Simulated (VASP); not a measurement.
Write the native input for VASP 6.6.1 that does the following.

- Task: single point
- Functional: PBE
- Potentials or basis: VASP PAW PBE potentials, release 64 (Ni, O)
- Cutoff: 520 eV
- k mesh: 19 × 19 × 19
- Occupations: fermi-dirac, width 0.0612256 eV
- Spin: no spin polarisation
- Dipole correction: no
- Further INCAR settings: ALGO = Normal; EDIFF = 1e-06; NBANDS = 20

The structure of Ni2O (antifluorite type) lies in POSCAR:

```
Ni2O
1.0
    0.0000000000      2.4764087302      2.4764087302
    2.4764087302      0.0000000000      2.4764087302
    2.4764087302      2.4764087302      0.0000000000
Ni O
2 1
Direct
    0.2500000000      0.2500000000      0.2500000000
    0.7500000000      0.7500000000      0.7500000000
    0.0000000000      0.0000000000      0.0000000000
```

The input as run:

INCAR

```
SYSTEM = Ni2O
PREC = Accurate
ENCUT = 520
EDIFF = 1E-6
ISMEAR = -1
SIGMA = 0.06122561905347299
LREAL = .FALSE.
LASPH = .TRUE.
NELM = 60
ALGO = Normal
ISIF = 2
LWAVE = .FALSE.
LCHARG = .TRUE.
GGA = PE
LELF = .TRUE.
LVHAR = .TRUE.
NBANDS = 20
```

KPOINTS

```
regular mesh
0
G
  19 19 19
  0 0 0
```

Potentials or basis: VASP PAW PBE potentials, release 64 (Ni, O).

Run with:

```bash
$ cat potpaw_PBE.64/Ni/POTCAR potpaw_PBE.64/O/POTCAR > POTCAR
$ mpirun -np 1 vasp_std > vasp.out
```

It gave:

```json
{
 "Pressure": "6.8 GPa",
 "Band gap on the k mesh": "zero (bands 13 and 14 overlap by 0.41 eV)"
}
```

Caveat: the cell stands under pressure; the run has no spin polarisation.

It took 4.2 min on 1 thread of Intel Xeon 8259CL (shared host), peak memory 0.25 GiB.
